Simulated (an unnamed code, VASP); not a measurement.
## NbAs in VASP and in the unnamed code

```
Nb As
1.0
     3.01596    0.00000    0.00000
     0.00000    3.01596    0.00000
     0.00000    0.00000    3.01596
Nb As
1 1
Direct
  0.00000 0.00000 0.00000
  0.50000 0.50000 0.50000
```

Alike in both runs: task relaxation of cell and atoms; functional PBEsol; k mesh 13 × 13 × 13; occupations fermi-dirac, width 0.1 eV; no spin polarisation.

```csv
,VASP,unnamed code
version,VASP 6.6.1,unnamed code
potentials or method,"VASP PAW PBE potentials, release 64 (Nb_sv, As)","PAW with the unnamed code's default frozen-core files, scalar-relativistic"
plane-wave cutoff (eV),500,420
valence electrons in the cell,18,28
```

|  | VASP | unnamed code | unnamed code less VASP |
| --- | --- | --- | --- |
| relaxed volume (Å³/atom) | 16.10 | 16.09 | -0.005 |
| relaxed cell length with the largest relative difference (Å) | 3.181 | 3.181 | -0.0003 |

VASP's potentials were made for PBE, not for PBEsol. VASP's potentials hold 18 valence electrons a cell and the unnamed code's 28, so a difference there can come from the potentials and not from the codes.

Noted on VASP's run: the volume moved by over 15 %.

How long it took:

|  | VASP | unnamed code |
| --- | --- | --- |
| wall time | not given | 14 s |
| run on | 1 core | 1 thread |
| processor | Intel Xeon Platinum 8488C (Sapphire Rapids) | Arm Neoverse V2 |
| launch command | `mpirun -np 1 vasp_std > vasp.out` | `dft run input.yaml --threads 1 --pin off --max-ram 2048MiB --backend cpu --events-out ev --progress --plain --runs-dir out` |

Each time is that of a single run on a shared host, so it is rough. The unnamed code's time covers its whole relaxation, of 7 steps. The unnamed code was a development build.
